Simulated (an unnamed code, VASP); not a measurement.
# One calculation of ZrO2, two programs

The input INCAR:

```
  ALGO = Normal
  EDIFF = 1E-6
  ENCUT = 600
  GGA = PE
  GGA_COMPAT = F
  ISIF = 2
  ISMEAR = -1
  LASPH = T
  LCHARG = F
  LREAL = F
  LWAVE = F
  NBANDS = 19
  NELM = 120
  PREC = Accurate
  SIGMA = 0.02
```

KPOINTS

```
k-points
0
Gamma
  8 8 8
```

Contents of POSCAR:

```
ZrO2
1.0
    0.0000000000      2.6933248610      2.5005252636
    2.6933248610      0.0000000000      2.5005252636
    2.6933248610      2.6933248610      0.0000000000
Zr O
1 2
Direct
    0.0000000000      0.0000000000      0.0000000000
    0.2500000000      0.2500000000      0.2500000000
    0.7500000000      0.7500000000      0.7500000000
```

Input for the unnamed code:

```yaml
crystal:
  lattice:
    - [0.0, 2.693324861, 2.5005252636]
    - [2.693324861, 0.0, 2.5005252636]
    - [2.693324861, 2.693324861, 0.0]
  atoms:
    - { symbol: Zr, position: [0.0, 0.0, 0.0] }
    - { symbol: O, position: [0.25, 0.25, 0.25] }
    - { symbol: O, position: [0.75, 0.75, 0.75] }
kpoints:
  mp_grid: { grid: [8, 8, 8] }
  band_path:
    path:
      - [0.0, 0.0, 0.0]
      - [0.5, 0.0, 0.5]
      - [0.625, 0.25, 0.625]
      - [0.375, 0.375, 0.75]
      - [0.5, 0.5, 0.5]
      - [0.5, 0.25, 0.75]
      - [0.497396, -0.5, -0.002604]
    npoints: 1
hamiltonian:
  xc: pbe
scf:
  occupations: { method: fermi_dirac, width: 0.02 }
  n_extra_bands: 4
output:
  forces: true
  stress: true
  eigenvalues: true
  write_density: true
  write_potential: true
  elf: true
  volumetric_format: npy
```

Change from the starting cell: epitaxial_xy strain +5.8%.

Alike in both runs: task single point; functional PBE; k mesh 8 × 8 × 8; occupations fermi-dirac, width 0.02 eV; no spin polarisation.

```csv
,VASP,unnamed code
version,VASP 6.6.1,unnamed code
potentials or method,"VASP PAW PBE potentials, release 64 (Zr_sv, O)","plane waves, PAW"
plane-wave cutoff (eV),600,420
valence electrons in the cell,24,24
```

The unnamed code gave:

| Quantity | Value |
| --- | --- |
| gap on the k mesh at the Fermi level (eV) | 2.24 |
| pressure (GPa) | -15.8 |
| traceless stress, the component that is largest in VASP (GPa) | 18.86 |

Task: Estimate VASP's values.

Result: gap on the k mesh at the Fermi level (eV): 2.24; pressure (GPa): -15.7; traceless stress, the component that is largest in VASP (GPa): 18.85.

How long it took:

- unnamed code: 0.79 s of wall time on 4 threads (processor not recorded), started by `dft run input.yaml --threads 4 --pin off --max-ram 3686MiB --backend cpu --events-out ev --progress --plain --runs-dir out`.

Each run was timed once on a shared host, so it is rough. A run may also have computed things that aren't shown. The unnamed code was a development build. These times show the scale of the cost.
